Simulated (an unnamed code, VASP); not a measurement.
## GaSb: VASP beside the unnamed code

```xyz
2
Lattice="-0.1160 3.0728 3.0728 3.0728 -0.1160 3.0728 3.0728 3.0728 -0.1160" Properties=species:S:1:pos:R:3 pbc="T T T"
Ga   -0.0151   -0.0151   -0.0151
Sb    1.5225    1.5225    1.5225
```

Change from the starting cell: epitaxial_111 strain +4.0%.

Alike in both runs: task single point; functional r2SCAN; k mesh 8 × 8 × 8; occupations fermi-dirac, width 0.02 eV; no spin polarisation.

|  | VASP | unnamed code |
| --- | --- | --- |
| version | VASP 6.6.1 | unnamed code |
| potentials or method | VASP PAW PBE potentials, release 64 (Ga_d, Sb) | plane waves, PAW |
| plane-wave cutoff (eV) | 520 | 500 |
| valence electrons in the cell | 18 | 28 |

VASP gave:

- pressure (GPa): -2.7
- traceless stress, the component that is largest in VASP (GPa): 1.36
- rms of the force components (eV/Å): 0.003

Task: Which values does the unnamed code return?

Result: Pressure (GPa): -2.7; traceless stress, the component that is largest in VASP (GPa): 1.37; rms of the force components (eV/Å): 0.005.

VASP's potentials were made for PBE, not for r2SCAN. Atom by atom the forces differ by 0.003 eV/Å (rms over components). VASP's potentials hold 18 valence electrons a cell and the unnamed code's 28, so a difference there can come from the potentials and not from the codes.

Spin-orbit coupling is off throughout.
